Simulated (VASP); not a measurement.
Write the native input for VASP 6.6.1 that does the following.

```yaml
Task: single point
Functional: LDA
Potentials_or_basis: VASP PAW LDA potentials, release 64 (Sr_sv, Se, S)
Cutoff: 520 eV
k_mesh: 6 × 6 × 6
Occupations: gaussian, width 0.01 eV
Spin: no spin polarisation
Dipole_correction: no
Further_INCAR_settings: ALGO = Normal; EDIFF = 1e-07; NBANDS = 24
```

The structure of Sr2SeS lies in POSCAR:

```
Sr2SeS
1.0
    2.1250984769      1.2269278035      6.9476004328
   -2.1250984769      1.2269278035      6.9476004328
    0.0000000000     -2.4538507296      6.9476012942
Sr Se S
2 1 1
Direct
    0.2471626411      0.2471626411      0.2471626411
    0.7528373589      0.7528373589      0.7528373589
    0.0000000000      0.0000000000      0.0000000000
    0.5000000000      0.5000000000      0.5000000000
```

The input as run:

INCAR

```
SYSTEM = Sr2SeS
ALGO     = Normal         ! electronic algorithm
EDIFF    = 1E-7           ! SCF threshold, eV
ENCUT    = 520            ! plane-wave cutoff, eV
ISIF     = 2              ! what is computed and relaxed
ISMEAR   = 0              ! smearing method
LASPH    = .TRUE.         ! aspherical terms in the spheres
LCHARG   = .FALSE.        ! write CHGCAR
LREAL    = .FALSE.        ! projectors in reciprocal space
LWAVE    = .FALSE.        ! write WAVECAR
NBANDS   = 24             ! bands
NELM     = 100            ! most SCF steps
PREC     = Accurate       ! precision mode
SIGMA    = 0.01           ! smearing width, eV
```

KPOINTS

```
k-points
0
G
  6 6 6
  0 0 0
```

Potentials or basis: VASP PAW LDA potentials, release 64 (Sr_sv, Se, S).

Launch:

```sh
$ cat potpaw_LDA.64/Sr_sv/POTCAR potpaw_LDA.64/Se/POTCAR potpaw_LDA.64/S/POTCAR > POTCAR
$ mpirun -np 1 vasp_std > vasp.out
```

Results of the run:

* Pressure: 0.3 GPa
* Largest force: 0.006 eV/Å
* Band gap on the k mesh: 1.92 eV (least direct gap 2.46 eV)

Wall time 2.9 min on 1 thread of Intel(R) Xeon(R) Platinum 8259CL CPU @ 2.50GHz (Skylake/Cascade Lake), with other jobs on the host, peak memory 0.34 GiB.
